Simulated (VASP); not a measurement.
# Na2BrCl (R-3m) in VASP: notebook

Na2BrCl is run at these levels: LDA; tasks: single point.

Program: VASP 6.6.1. These are calculated values, not measurements. Logs are shortened: lines on timing, memory, paths and dates and some standing lists are left out, and cuts for length are marked.

**1. The cell of the first run**

Symmetry: R-3m, No. 166, trigonal system. Conventional cell: a = 4.199 Å, b = 4.199 Å, c = 17.493 Å, α = 90.00°, β = 90.00°, γ = 120.00°. Na (site symmetry 3m) has 3 Cl at 2.79 Å and 3 Br at 2.87 Å and 3 Na at 3.67 Å within 3.7 Å. Within 3.8 Å of Br (site symmetry -3m) lie 6 Na at 2.87 Å and 6 Cl at 3.79 Å. Within 3.8 Å of Cl (site symmetry -3m) lie 6 Na at 2.79 Å and 6 Br at 3.79 Å.

**2. Single point, LDA**

Input file INCAR:

```
SYSTEM = Na2BrCl
PREC = Accurate
ENCUT = 520
EDIFF = 1E-6
ISMEAR = 0
SIGMA = 0.05
LREAL = .False.
LASPH = .True.
NELM = 100
ALGO = Normal
ISIF = 2
LWAVE = .False.
LCHARG = .False.
GGA = CA
NBANDS = 22
```

Input file KPOINTS:

```
Automatic mesh
0
Gamma
  9 9 9
  0 0 0
```

Input file POSCAR:

```
Na2BrCl
1.0
    2.0995769492      1.2121913168      5.8310786445
   -2.0995769492      1.2121913168      5.8310786445
    0.0000000000     -2.4243826336      5.8310786445
Na Br Cl
2 1 1
Direct
    0.2545086910      0.2545086910      0.2545086910
    0.7454913090      0.7454913090      0.7454913090
    0.5000000000      0.5000000000      0.5000000000
    0.0000000000      0.0000000000      0.0000000000
```

Potentials or basis: VASP PAW LDA potentials, release 64 (Na_pv, Br, Cl).

On the command line:

```console
$ cat potpaw_LDA.64/Na_pv/POTCAR potpaw_LDA.64/Br/POTCAR potpaw_LDA.64/Cl/POTCAR > POTCAR
$ mpirun -np 1 vasp_std > vasp.out
```

OUTCAR:

```text
SYSTEM = Na2BrCl
   PREC = Accurate
   ENCUT = 520
   EDIFF = 1E-6
   ISMEAR = 0
   LREAL = .False.
   LASPH = .True.
   NELM = 100
   ISIF = 2
   GGA = CA

 ion  position               nearest neighbor table
   1  0.255  0.255  0.255-
   2  0.745  0.745  0.745-
   3  0.500  0.500  0.500-
   4  0.000  0.000  0.000-

  LATTYP: Found a trigonal (rhomboedric) cell.
 ALAT       =     6.3149908403
 COS(alpha) =     0.7789206709

  Lattice vectors:

 A1 = (   2.0995769492,   1.2121913168,   5.8310786445)
 A2 = (  -2.0995769492,   1.2121913168,   5.8310786445)
 A3 = (   0.0000000000,  -2.4243826336,   5.8310786445)

Analysis of symmetry for initial positions (statically):
=====================================================================
 Subroutine PRICEL returns:
 Original cell was already a primitive cell.

 Routine SETGRP: Setting up the symmetry group for a
 trigonal (rhombohedral) supercell.

 Subroutine GETGRP returns: Found 12 space group operations
 (whereof 12 operations were pure point group operations)
 out of a pool of 12 trial point group operations.

The static configuration has the point symmetry D_3d.

Analysis of symmetry for dynamics (positions and initial velocities):
=====================================================================
 Subroutine PRICEL returns:
 Original cell was already a primitive cell.

 Routine SETGRP: Setting up the symmetry group for a
 trigonal (rhombohedral) supercell.

 Subroutine GETGRP returns: Found 12 space group operations
 (whereof 12 operations were pure point group operations)
 out of a pool of 12 trial point group operations.

The dynamic configuration has the point symmetry D_3d.

 Subroutine INISYM returns: Found 12 space group operations
 (whereof 12 operations are pure point group operations),
 and found     1 'primitive' translations

----------------------------------------------------------------------------------------

                                     Primitive cell

  volume of cell :      89.0437

  direct lattice vectors                    reciprocal lattice vectors
     2.099576949  1.212191317  5.831078644     0.238143213  0.137492048  0.057164952
    -2.099576949  1.212191317  5.831078644    -0.238143213  0.137492048  0.057164952
     0.000000000 -2.424382634  5.831078644     0.000000000 -0.274984096  0.057164952

  length of vectors
     6.314990840  6.314990840  6.314990840     0.280863107  0.280863107  0.280863107

  position of ions in fractional coordinates (direct lattice)
     0.254508691  0.254508691  0.254508691
     0.745491309  0.745491309  0.745491309
     0.500000000  0.500000000  0.500000000
     0.000000000  0.000000000  0.000000000

  ion indices of the primitive-cell ions
   primitive index   ion index
                 1           1
                 2           2
                 3           3
                 4           4

----------------------------------------------------------------------------------------

 KPOINTS: Automatic mesh

Automatic generation of k-mesh.
 Grid dimensions read from file:
 generate k-points for:    9    9    9

 Generating k-lattice:

  Cartesian coordinates                     Fractional coordinates (reciprocal lattice)
     0.026460357  0.015276894  0.006351661     0.111111111 -0.000000000  0.000000000
    -0.026460357  0.015276894  0.006351661    -0.000000000  0.111111111  0.000000000
     0.000000000 -0.030553788  0.006351661     0.000000000  0.000000000  0.111111111

  Length of vectors
     0.031207012  0.031207012  0.031207012

  Shift w.r.t. Gamma in fractional coordinates (k-lattice)
     0.000000000  0.000000000  0.000000000

 Subroutine IBZKPT returns following result:
 ===========================================

 Found     85 irreducible k-points:

 Following reciprocal coordinates:
            Coordinates               Weight
  0.000000  0.000000  0.000000      1.000000
  0.111111 -0.000000  0.000000      6.000000
  0.222222 -0.000000  0.000000      6.000000
  0.333333 -0.000000  0.000000      6.000000
  0.444444 -0.000000  0.000000      6.000000
  0.111111  0.111111  0.000000      6.000000
[... 16 lines left out ...]
 -0.333333  0.333333  0.000000      6.000000
  0.444444  0.444444  0.000000      6.000000
 [... further k-points ...]
   k-points           NKPTS =     85   k-points in BZ     NKDIM =     85   number of bands    NBANDS=     22
   number of dos      NEDOS =    301   number of ions     NIONS =      4
   total plane-waves  NPLWV = 110592
   dimension x,y,z NGX =    48 NGY =   48 NGZ =   48
   dimension x,y,z NGXF=    96 NGYF=   96 NGZF=   96
   ions per type =               2   1   1
   NGX,Y,Z   is equivalent  to a cutoff of  12.64, 12.64, 12.64 a.u.
   NGXF,Y,Z  is equivalent  to a cutoff of  25.27, 25.27, 25.27 a.u.
 SYSTEM =  Na2BrCl
   PREC   = accura    normal or accurate (medium, high low for compatibility)
   ISTART =      0    job   : 0-new  1-cont  2-samecut
   ICHARG =      2    charge: 1-file 2-atom 10-const
   ISPIN  =      1    spin polarized calculation?
   LNONCOLLINEAR =      F non collinear calculations
   LSORBIT =      F    spin-orbit coupling
   LASPH  =      T    aspherical Exc in radial PAW
   ENCUT  =  520.0 eV  38.22 Ry    6.18 a.u.  11.74 11.74 11.74*2*pi/ulx,y,z
   NELM   =    100;   NELMIN=  2; NELMDL= -5     # of ELM steps
   EDIFF  = 0.1E-05   stopping-criterion for ELM
   LREAL  =      F    real-space projection
   EDIFFG = 0.1E-04   stopping-criterion for IOM
   NSW    =      0    number of steps for IOM
   IBRION =     -1    ionic relax: 0-MD 1-quasi-New 2-CG
   NFREE  =      0    steps in history (QN), initial steepest desc. (CG)
   ISIF   =      2    stress and relaxation
   ISYM   =      2    0-nonsym 1-usesym 2-fastsym
   POTIM  = 0.5000    time-step for ionic-motion
   TEBEG  =    0.0;   TEEND  =   0.0 temperature during run
   PSTRESS=    0.0 pullay stress
   NELECT =      28.0000    total number of electrons
   NUPDOWN=      -1.0000    fix difference up-down
   EMIN   =  10.00;   EMAX   =-10.00  energy-range for DOS
   EFERMI =   0.00;   METHOD = LEGACY
   ISMEAR =     0;   SIGMA  =   0.05  broadening in eV -4-tet -1-fermi 0-gaus
   EFERMI_NEDOS =   21; number of points for ismear=-14 and -15
   IALGO  =     38    algorithm
   IMIX   =      4    mixing-type and parameters
     AMIX     =   0.40;   BMIX     =  1.00
     AMIX_MAG =   1.60;   BMIX_MAG =  1.00
  volume/ion in A,a.u.               =      22.26       150.22
  Fermi-wavevector in a.u.,A,eV,Ry     =   1.113251  2.103740 16.862082  1.239328
  Thomas-Fermi vector in A             =   2.249834
   LORBIT       =      0    0 simple, 1 ext, 2 COOP (PROOUT), +10 PAW based schemes
   GGA     = CA    functional components
   LHFCALC =     F    Hartree Fock is set to
   AEXX    =    0.0000 exact exchange contribution
   IVDW    =     0    specifies the selected vdW correction
   LEPSILON=     F    determine dielectric tensor
   LRPA    =     F    only Hartree local field effects (RPA)
 non-spin polarized calculation
 Gauss-broadening in eV      SIGMA  =   0.05
  energy-cutoff  :      520.00
  volume of cell :       89.04
 maximum number of plane-waves:      2413
   NGX = 23   NGY = 23   NGZ = 23

 number of electron      28.0000001 magnetization

 Free energy of the ion-electron system (eV)
  ---------------------------------------------------
  ext. energy  EPLUGINS =         0.00000000
  ---------------------------------------------------
  free energy    TOTEN  =       -14.02569858 eV

  energy without entropy =      -14.02569858  energy(sigma->0) =      -14.02569858

 E-fermi :   0.3501     XC(G=0):  -8.9829

 val. band max:        0.0959897501   @ k =   0.0000   0.0000   0.0000
 cond. band min:       4.1506808859   @ k =   0.0000   0.0000   0.0000
 fundamental gap:      4.0546911358
 Fermi energy:         0.3500947482

 k-point     1 :       0.0000    0.0000    0.0000
  band No.  band energies     occupation
      1     -21.4585      2.00000
      2     -21.4177      2.00000
      3     -21.4108      2.00000
      4     -21.4108      2.00000
      5     -21.4044      2.00000
      6     -21.4044      2.00000
[... 14 lines left out ...]
     21      11.5094      0.00000
     22      11.9582      0.00000

 k-point     2 :       0.1111   -0.0000    0.0000
  band No.  band energies     occupation
      1     -21.4566      2.00000
      2     -21.4187      2.00000
      3     -21.4120      2.00000
      4     -21.4111      2.00000
      5     -21.4069      2.00000
      6     -21.4049      2.00000
[... 14 lines left out ...]
     21      11.3133      0.00000
     22      11.8249      0.00000

 k-point     3 :       0.2222   -0.0000    0.0000
  band No.  band energies     occupation
      1     -21.4517      2.00000
      2     -21.4218      2.00000
      3     -21.4151      2.00000
      4     -21.4126      2.00000
      5     -21.4117      2.00000
      6     -21.4060      2.00000
[... 14 lines left out ...]
     21      10.6400      0.00000
     22      11.0173      0.00000

 k-point     4 :       0.3333   -0.0000    0.0000
  band No.  band energies     occupation
      1     -21.4450      2.00000
      2     -21.4265      2.00000
      3     -21.4198      2.00000
      4     -21.4178      2.00000
      5     -21.4124      2.00000
      6     -21.4073      2.00000
[... 14 lines left out ...]
     21      10.4141      0.00000
     22      10.7677      0.00000

 k-point     5 :       0.4444   -0.0000    0.0000
  band No.  band energies     occupation
      1     -21.4382      2.00000
      2     -21.4320      2.00000
      3     -21.4228      2.00000
      4     -21.4211      2.00000
      5     -21.4128      2.00000
      6     -21.4083      2.00000
[... 417 lines left out ...]
 k-point    22 :      -0.4444    0.3333   -0.0000
  band No.  band energies     occupation
      1     -21.4409      2.00000
      2     -21.4398      2.00000
      3     -21.4226      2.00000
      4     -21.4166      2.00000
      5     -21.4102      2.00000
      6     -21.4079      2.00000
[... 14 lines left out ...]
     21      11.4254      0.00000
     22      11.9818      0.00000

 k-point    23 :      -0.3333    0.3333    0.0000
  band No.  band energies     occupation
      1     -21.4387      2.00000
      2     -21.4365      2.00000
      3     -21.4259      2.00000
      4     -21.4179      2.00000
      5     -21.4118      2.00000
      6     -21.4088      2.00000
[... 14 lines left out ...]
     21      10.6929      0.00000
     22      11.8244      0.00000

 k-point    24 :       0.4444    0.4444    0.0000
  band No.  band energies     occupation
      1     -21.4443      2.00000
      2     -21.4432      2.00000
      3     -21.4173      2.00000
      4     -21.4155      2.00000
      5     -21.4111      2.00000
      6     -21.4037      2.00000
[... 14 lines left out ...]
     21      11.1974      0.00000
     22      12.8100      0.00000

 [... further k-points ...]

------------------------ aborting loop because EDIFF is reached ----------------------------------------

  FORCE on cell =-STRESS in cart. coord.  units (eV):
  Direction    XX          YY          ZZ          XY          YZ          ZX
  --------------------------------------------------------------------------------------
  -------------------------------------------------------------------------------------
  Total       -0.5641913     -0.5641913      0.9564287      0.0000000     -0.0000000      0.0000000
  in kB      -10.1515852    -10.1515852     17.2091765      0.0000000     -0.0000000      0.0000000
  external PRESSURE =      -1.0313313 kB  Pullay stress =       0.0000000 kB

 VOLUME and BASIS-vectors are now :
 -----------------------------------------------------------------------------
  energy-cutoff  :      520.00
  volume of cell :       89.04
      direct lattice vectors                 reciprocal lattice vectors
     2.099576949  1.212191317  5.831078644     0.238143213  0.137492048  0.057164952
    -2.099576949  1.212191317  5.831078644    -0.238143213  0.137492048  0.057164952
     0.000000000 -2.424382634  5.831078644     0.000000000 -0.274984096  0.057164952

 POSITION                                       TOTAL-FORCE (eV/Angst)
 -----------------------------------------------------------------------------------
      0.00000      0.00000      4.45218        -0.000000     -0.000000      0.027813
      0.00000      0.00000     13.04106        -0.000000      0.000000     -0.027813
      0.00000      0.00000      8.74662         0.000000      0.000000     -0.000000
      0.00000      0.00000      0.00000        -0.000000     -0.000000     -0.000000
 -----------------------------------------------------------------------------------
    total drift:                                0.000000      0.000000     -0.000000

  FREE ENERGIE OF THE ION-ELECTRON SYSTEM (eV)
  ---------------------------------------------------
  free  energy   TOTEN  =       -14.0256985841 eV

  energy  without entropy=      -14.0256985841  energy(sigma->0) =      -14.02569858
```

Wall time 4.1 min (1 thread of Intel Xeon Platinum 8259CL at 2.50GHz (Skylake/Cascade Lake), shared host); peak memory 0.34 GiB.

Results:

```yaml
Free_energy: -14.0257 eV
Pressure: -0.1 GPa
Largest_force: 0.028 eV/Å
Band_gap_on_the_k_mesh: 4.05 eV
```

Forces on the atoms (eV/Å):
```
Na   0.000  0.000  0.028
Na   0.000  0.000 -0.028
Br   0.000  0.000  0.000
Cl   0.000  0.000  0.000
```

Stress tensor (GPa, compression positive):
```
-1.02  0.00  0.00
 0.00 -1.02  0.00
 0.00  0.00  1.72
```

Levels at points of the mesh, in eV from the valence-band top:
```csv
k point,band 11,band 12,band 13,band 14,band 15,band 16,band 17,band 18
"(0.00, 0.00, 0.00)",-1.28,-0.35,-0.35,0.00,4.05,5.75,8.84,8.84
```

 A k mesh can miss the band edges.

(Continued in part 2 of 2.)
